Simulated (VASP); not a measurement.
# Ti23AlHO48 (a cell with a defect) in VASP: single point with r2SCAN

Aim: the single point of Ti23AlHO48 (a cell with a defect) with r2SCAN.

All numbers are computed with VASP 6.6.1; they aren't measurements. Logs are shortened: lines on timing, memory, paths and dates and some standing lists are left out, and cuts for length are marked.

## (1) The cell of the first run

The cell holds a defect, 73 atoms: a = 9.187 Å, b = 9.187 Å, c = 8.876 Å, α = 90.00°, β = 90.00°, γ = 90.00°.

## (2) Single point, r2SCAN

The input, POSCAR:

```
Ti23AlHO48
1.0
    9.1874000000      0.0000000000      0.0000000000
    0.0000000000      9.1874000000      0.0000000000
    0.0000000000      0.0000000000      8.8761000000
H O Ti Al
1 48 23 1
Direct
    0.7281365023      0.5522904326      0.3335267852
    0.6559239134      0.6299514530      0.3334664489
    0.9015681098      0.5975241013      0.1688642105
    0.9016085637      0.5975624432      0.4980080915
    0.8412309065      0.3516115927      0.3334295620
    0.5917475156      0.3989847989      0.1705603754
    0.5917265410      0.3990048045      0.4962313741
    0.8437050947      0.8455576669      0.3334463974
    0.6522892580      0.6504866988      0.0012505530
    0.6523272886      0.6504796691      0.6656154449
    0.4026276572      0.5956344057      0.1714516646
    0.4026035431      0.5956239584      0.4954416726
    0.5949683236      0.8976169956      0.1688371380
    0.5949862170      0.8976702559      0.4980907365
    0.8440007191      0.3479507530      0.0006533175
    0.8439600885      0.3480045741      0.6662151986
    0.1524309740      0.6511324143      0.3334231412
    0.6508510683      0.1491978432      0.3334466592
    0.8455980526      0.8473086866     -0.0016717981
    0.8456009863      0.8473371698      0.6686109941
    0.0959016934      0.4008629672      0.1658058497
    0.0958965006      0.4008560612      0.5010908518
    0.3455972166      0.3485143459      0.3334450487
    0.3452182211      0.8477712910      0.3334432716
    0.9003706813      0.5978445853      0.8334630950
    0.0947974771      0.9020332263      0.1673955064
    0.0947648766      0.9019918512      0.4994737009
    0.5961162429      0.4012842884      0.8334549974
    0.9006924470      0.0984263547      0.1672157827
    0.9006572762      0.0984524419      0.4996574378
    0.1506176012      0.6510776015      0.0005308717
    0.1506231444      0.6510657561      0.6663636642
    0.6501569400      0.1503175643     -0.0000356162
    0.6500818212      0.1504126232      0.6669449287
    0.3457166619      0.3469049345     -0.0005257942
    0.3457481014      0.3468634322      0.6674286072
    0.3464150896      0.8462417223      0.0001994318
    0.3464044188      0.8462274244      0.6666800668
    0.4020967247      0.5967273933      0.8334390188
    0.5951460684      0.9004703285      0.8334364366
    0.1528235360      0.1518651269      0.3334760677
    0.4016622762      0.0970295581      0.1667278957
    0.4016404962      0.0970037907      0.5001628123
    0.0938079878      0.4010383532      0.8334211958
    0.1524162707      0.1513937953      0.0006040474
    0.1524307316      0.1513543934      0.6662906538
    0.0958736347      0.9022625104      0.8334670855
    0.9020985516      0.0979168292      0.8333978399
    0.4009985739      0.0959594920      0.8334782918
    0.7518731924      0.7660463556      0.1597918738
    0.7518662902      0.7661189079      0.5071578223
    0.0117030544      0.5070615169      0.3334479065
    0.7554608768      0.2503367724      0.1667845105
    0.7556448369      0.2501712096      0.4999957022
    0.5096807108      0.4900860702      0.0049018704
    0.5097737182      0.4899985307      0.6618513758
   -0.0030239691      0.5131013061      0.0019692065
   -0.0030629540      0.5131802962      0.6649749869
    0.5017127291      0.0084440394      0.3334916742
    0.0062758656      0.0033032892      0.3334373662
    0.7346891146      0.7492502540      0.8334526381
    0.2661778604      0.7441979352      0.1661032518
    0.2661615251      0.7441809046      0.5007312602
    0.4983865448      0.0103254188     -0.0011216530
    0.4982941405      0.0104092632      0.6680667084
    0.7629972341      0.2431818802      0.8333576823
    0.0115334959     -0.0030270244      0.0016866108
    0.0117462764     -0.0031465740      0.6653571400
    0.2485415019      0.2572148672      0.1669491044
    0.2484717889      0.2573099221      0.5000009322
    0.2628606171      0.7397829648      0.8334260138
    0.2386322904      0.2609041930      0.8334958191
    0.4904732017      0.4937124754      0.3334185836
```

The input, INCAR.step1:

```
PREC = Accurate ; ENCUT = 580
ISMEAR = 0 ; SIGMA = 0.01
LREAL = Auto ; LASPH = True
NELM = 120 ; NBANDS = 326
ISYM = 0 ; GGA = PE
ALGO = Normal ; EDIFF = 1E-5
LWAVE = True ; LCHARG = False
GGA_COMPAT = False
```

The input, INCAR.step2:

```
PREC = Accurate ; ENCUT = 580
EDIFF = 1E-6 ; ISMEAR = 0
SIGMA = 0.01 ; LREAL = Auto
LASPH = True ; NELM = 120
ALGO = Normal ; ISIF = 2
LWAVE = False ; LCHARG = False
METAGGA = R2SCAN ; LMIXTAU = True
NBANDS = 326 ; ISYM = 0
ISTART = 1 ; GGA_COMPAT = False
```

The input, KPOINTS:

```
Automatic mesh
0
Gamma
  1 1 1
```

Potentials or basis: VASP PAW PBE potentials, release 64 (H, O, Ti_sv, Al).

The run is started by

```console
> cat potpaw_PBE.64/H/POTCAR potpaw_PBE.64/O/POTCAR potpaw_PBE.64/Ti_sv/POTCAR potpaw_PBE.64/Al/POTCAR > POTCAR
> cp INCAR.step1 INCAR
> mpirun -np 1 vasp_gam > vasp.out
> cp INCAR.step2 INCAR
> mpirun -np 1 vasp_gam > vasp.out
```

OUTCAR:

```text
PREC = Accurate
   ENCUT = 580
   EDIFF = 1E-6
   ISMEAR = 0
   LREAL = Auto
   LASPH = True
   NELM = 120
   ISIF = 2
   METAGGA = R2SCAN
   ISYM = 0
   ISTART = 1

 ion  position               nearest neighbor table
   1  0.728  0.552  0.334-   2 0.97
   2  0.656  0.630  0.333-   1 0.97  73 1.97  50 2.17  51 2.17
   3  0.902  0.598  0.169-  57 1.89  52 1.96  50 2.07
   4  0.902  0.598  0.498-  58 1.89  52 1.96  51 2.07
   5  0.841  0.352  0.333-  54 1.92  53 1.92  52 2.12
   6  0.592  0.399  0.171-  55 1.85  73 1.93  53 2.03
   7  0.592  0.399  0.496-  56 1.85  73 1.93  54 2.03
   8  0.844  0.846  0.333-  50 1.90  51 1.90  60 2.08
[... 39 lines left out ...]
  48  0.902  0.098  0.833-  66 1.85  68 2.03  67 2.03
  49  0.401  0.096  0.833-  65 1.89  64 1.89  72 2.13
  50  0.752  0.766  0.160-  19 1.83  13 1.88   8 1.90   9 1.99   3 2.07   2 2.17  61 2.91
  51  0.752  0.766  0.507-  20 1.83  14 1.88   8 1.90  10 1.99   4 2.07   2 2.17  61 2.90
  52  0.012  0.507  0.333-  17 1.85  21 1.94  22 1.94   4 1.96   3 1.96   5 2.12
  53  0.755  0.250  0.167-  15 1.91   5 1.92  29 1.93  33 1.99  18 1.99   6 2.03
  54  0.756  0.250  0.500-  16 1.91   5 1.92  30 1.93  18 1.99  34 1.99   7 2.03
  55  0.510  0.490  0.005-   6 1.85  28 1.90   9 1.97  35 2.00  11 2.02  39 2.06  73 2.92
  56  0.510  0.490  0.662-   7 1.85  28 1.90  10 1.97  36 2.00  12 2.02  39 2.06  73 2.92
  57  0.997  0.513  0.002-   3 1.89  31 1.90  25 1.91  21 2.00  44 2.02  15 2.07
  58  0.997  0.513  0.665-   4 1.89  32 1.90  25 1.90  22 2.00  44 2.02  16 2.07
  59  0.502  0.008  0.333-  18 1.88  43 1.92  42 1.92  14 1.98  13 1.98  24 2.06
  60  0.006  0.003  0.333-  41 1.92  26 1.92  27 1.92  29 1.97  30 1.97   8 2.08
  61  0.735  0.749  0.833-  40 1.89   9 1.90  10 1.90  20 2.00  19 2.00  25 2.06  51 2.90  50 2.91

  62  0.266  0.744  0.166-  11 1.85  37 1.89  24 1.91  31 2.00  17 2.01  26 2.14
  63  0.266  0.744  0.501-  12 1.85  38 1.90  24 1.91  32 2.01  17 2.01  27 2.14
  64  0.498  0.010  0.999-  49 1.89  33 1.90  42 1.91  40 1.99  13 2.03  37 2.05
  65  0.498  0.010  0.668-  49 1.89  34 1.90  43 1.91  40 1.99  14 2.03  38 2.05
  66  0.763  0.243  0.833-  48 1.85  16 1.92  15 1.92  34 2.00  33 2.00  28 2.11
  67  0.012  0.997  0.002-  26 1.87  47 1.89  45 1.92  29 2.02  48 2.03  19 2.05
  68  0.012  0.997  0.665-  27 1.87  47 1.89  46 1.92  30 2.02  48 2.03  20 2.05
  69  0.249  0.257  0.167-  23 1.92  35 1.92  21 1.93  41 1.97  45 1.98  42 2.04
  70  0.248  0.257  0.500-  23 1.92  36 1.92  22 1.92  41 1.97  46 1.98  43 2.04
  71  0.263  0.740  0.833-  39 1.83  38 1.93  37 1.93  32 1.98  31 1.98  47 2.14
  72  0.239  0.261  0.833-  44 1.85  35 1.94  36 1.94  45 1.96  46 1.96  49 2.13
  73  0.490  0.494  0.333-  23 1.88  11 1.90  12 1.90   7 1.93   6 1.93   2 1.97  56 2.92  55 2.92

IMPORTANT INFORMATION: All symmetrisations will be switched off!
NOSYMM: (Re-)initialisation of all symmetry stuff for point group C_1.

----------------------------------------------------------------------------------------

                                     Primitive cell

[... 222 lines left out ...]
   EFERMI =   0.00;   METHOD = LEGACY
   ISMEAR =     0;   SIGMA  =   0.01  broadening in eV -4-tet -1-fermi 0-gaus
   EFERMI_NEDOS =   21; number of points for ismear=-14 and -15
   IALGO  =     38    algorithm
   IMIX   =      4    mixing-type and parameters
     AMIX     =   0.40;   BMIX     =  1.00
     AMIX_MAG =   1.60;   BMIX_MAG =  1.00
  volume/ion in A,a.u.               =      10.26        69.26
  Fermi-wavevector in a.u.,A,eV,Ry     =   1.492755  2.820897 30.318090  2.228317
  Thomas-Fermi vector in A             =   2.605242
   LORBIT       =      0    0 simple, 1 ext, 2 COOP (PROOUT), +10 PAW based schemes
   METAGGA = R2SCAN    functional components
   LHFCALC =     F    Hartree Fock is set to
   AEXX    =    0.0000 exact exchange contribution
   IVDW    =     0    specifies the selected vdW correction
   LEPSILON=     F    determine dielectric tensor
   LRPA    =     F    only Hartree local field effects (RPA)
 non-spin polarized calculation
 Gauss-broadening in eV      SIGMA  =   0.01
  energy-cutoff  :      580.00
  volume of cell :      749.22
 maximum number of plane-waves:     11834
   NGX = 37   NGY = 37   NGZ = 35

 number of electron     568.0000040 magnetization

 Free energy of the ion-electron system (eV)
  ---------------------------------------------------
  ext. energy  EPLUGINS =         0.00000000
  ---------------------------------------------------
  free energy    TOTEN  =      -833.54754437 eV

  energy without entropy =     -833.54754437  energy(sigma->0) =     -833.54754437

 E-fermi :   4.7076     XC(G=0): -12.1162

 val. band max:        4.5104395285   @ k =   0.0000   0.0000   0.0000
 cond. band min:       6.8596270154   @ k =   0.0000   0.0000   0.0000
 fundamental gap:      2.3491874870
 Fermi energy:         4.7076003330

 k-point     1 :       0.0000    0.0000    0.0000
  band No.  band energies     occupation
      1     -54.6700      2.00000
      2     -54.6472      2.00000
      3     -54.6093      2.00000
      4     -54.6039      2.00000
      5     -54.5905      2.00000
      6     -54.5756      2.00000
[... 288 lines left out ...]
    295       7.3882      0.00000
    296       7.3930      0.00000
 [bands above 296 left out]

------------------------ aborting loop because EDIFF is reached ----------------------------------------

  FORCE on cell =-STRESS in cart. coord.  units (eV):
  Direction    XX          YY          ZZ          XY          YZ          ZX
  --------------------------------------------------------------------------------------
  -------------------------------------------------------------------------------------
  Total        9.7267662      6.1426717     10.5620876      1.0611695      0.0012353     -0.0051171
  in kB       20.8003969     13.1359186     22.5867066      2.2692790      0.0026417     -0.0109429
  external PRESSURE =      18.8410073 kB  Pullay stress =       0.0000000 kB

 VOLUME and BASIS-vectors are now :
 -----------------------------------------------------------------------------
  energy-cutoff  :      580.00
  volume of cell :      749.22
      direct lattice vectors                 reciprocal lattice vectors
     9.187400000  0.000000000  0.000000000     0.108844722  0.000000000  0.000000000
     0.000000000  9.187400000  0.000000000     0.000000000  0.108844722  0.000000000
     0.000000000  0.000000000  8.876100000     0.000000000  0.000000000  0.112662093

 POSITION                                       TOTAL-FORCE (eV/Angst)
 -----------------------------------------------------------------------------------
      6.68968      5.07411      2.96042         0.119267     -0.125366      0.000214
      6.02624      5.78762      2.95988        -0.104145      0.081958     -0.001074
      8.28307      5.48969      1.49886        -0.063158      0.057328      0.042846
      8.28344      5.49005      4.42037        -0.065499      0.056349     -0.040923
      7.72872      3.23040      2.95955         0.068673      0.086495     -0.000229
      5.43662      3.66563      1.51391         0.034767     -0.030005      0.123524
[... 65 lines left out ...]
      2.19241      2.39703      7.39819         0.085517     -0.098456     -0.002424
      4.50617      4.53593      2.95946        -0.004006      0.003591      0.002544
 -----------------------------------------------------------------------------------
    total drift:                               -0.037372     -0.010937      0.021415

  FREE ENERGIE OF THE ION-ELECTRON SYSTEM (eV)
  ---------------------------------------------------
  free  energy   TOTEN  =      -833.5475443673 eV

  energy  without entropy=     -833.5475443673  energy(sigma->0) =     -833.54754437
```

Wall time 88 min (1 thread of Intel Xeon 8259CL, shared host); peak memory 0.94 GiB.

Results:

```yaml
Free_energy: -833.5475 eV
Pressure: 1.9 GPa
Largest_force: 0.173 eV/Å
Band_gap_on_the_k_mesh: 2.35 eV
```

Forces in eV/Å, atoms in the order of the input:
```
H    0.119 -0.125  0.000
O   -0.104  0.082 -0.001
O   -0.063  0.057  0.043
O   -0.065  0.056 -0.041
O    0.069  0.086  0.000
O    0.035 -0.030  0.124
O    0.037 -0.031 -0.122
O    0.063  0.056  0.001
O   -0.017 -0.027  0.038
O   -0.019 -0.026 -0.037
O    0.082 -0.090  0.037
O    0.083 -0.091 -0.038
O   -0.035  0.028 -0.013
O   -0.034  0.028  0.010
O    0.062  0.072 -0.005
O    0.062  0.072  0.003
O    0.060  0.058  0.001
O    0.046  0.039  0.000
O    0.074  0.067 -0.083
O    0.073  0.066  0.082
O   -0.015  0.012 -0.021
O   -0.017  0.014  0.021
O    0.086  0.092  0.001
O    0.059  0.068  0.001
O   -0.070  0.065  0.000
O    0.080 -0.086  0.028
O    0.082 -0.086 -0.029
O    0.082 -0.079  0.000
O    0.016 -0.015 -0.012
O    0.020 -0.019  0.013
O    0.030  0.025  0.005
O    0.030  0.026 -0.007
O    0.037  0.033 -0.001
O    0.039  0.029 -0.003
O    0.039  0.038 -0.011
O    0.037  0.038  0.011
O    0.057  0.063 -0.019
O    0.055  0.064  0.016
O    0.090 -0.088  0.003
O   -0.029  0.031  0.000
O    0.012  0.015 -0.001
O   -0.055  0.055  0.005
O   -0.056  0.057 -0.007
O   -0.073  0.072  0.002
O    0.008  0.010  0.007
O    0.010  0.013 -0.008
O    0.087 -0.091  0.005
O    0.073 -0.068  0.003
O   -0.090  0.086  0.002
Ti  -0.037 -0.131  0.090
Ti  -0.036 -0.134 -0.092
Ti  -0.093 -0.073  0.001
Ti  -0.084 -0.008  0.005
Ti  -0.091 -0.005 -0.007
Ti  -0.091  0.075 -0.032
Ti  -0.092  0.075  0.036
Ti   0.003 -0.117 -0.028
Ti   0.001 -0.119  0.024
Ti  -0.037 -0.086  0.000
Ti  -0.068 -0.024  0.004
Ti   0.095 -0.005  0.001
Ti  -0.129  0.043  0.010
Ti  -0.127  0.044 -0.011
Ti  -0.008 -0.100  0.022
Ti  -0.007 -0.103 -0.022
Ti  -0.124  0.051  0.007
Ti  -0.106  0.024 -0.029
Ti  -0.113  0.024  0.022
Ti   0.016 -0.070 -0.003
Ti   0.016 -0.070  0.001
Ti  -0.120  0.081  0.002
Ti   0.086 -0.098 -0.002
Al  -0.004  0.004  0.003
```

Stress tensor (GPa, compression positive):
```
2.08 0.23 0.00
0.23 1.31 0.00
0.00 0.00 2.26
```

Caveat: the k points lie up to 0.71 Å⁻¹ apart; the PAW data sets were made with another functional, which shifts forces and pressure a little.
